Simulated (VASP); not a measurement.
Runs of VASP 6.6.1 on Fe. The structure is that of space group Pm-3m (No. 221), or close to it. The cells are those of the table. 

```csv
cell,gap on the mesh (eV),pressure (GPa)
"a = 2.143 Å, 1 atom",none,(a)
"a = 2.323 Å, 1 atom",none,-20.7
"a = 2.295 Å, 1 atom",none,-15.5
"a = 2.237 Å, 1 atom",none,(b)
"a = 2.266 Å, 1 atom",none,-8.9
```

Alike in all rows: task single point; level PBEsol; potentials or basis VASP PAW PBE potentials, release 64 (Fe); no spin polarisation; k mesh 16 × 16 × 16; cutoff (eV) 520; smearing fermi-dirac 0.1 eV.

Q: Estimate the missing entries.

A: (a) 38.1; (b) -0.7.

Caveats: the PAW data sets were made with another functional, which shifts forces and pressure a little; the run has no spin polarisation.

A gap of «none» marks levels without a gap at the run's occupations.

Cost: 5 timed runs behind this (PBEsol single point) took 5.2 to 12 s of wall time each (median 11 s), on one MPI rank of Intel Xeon 6975P-C. Launch command: `mpirun -np 1 vasp_std > vasp.out`. The hosts were shared with other jobs.
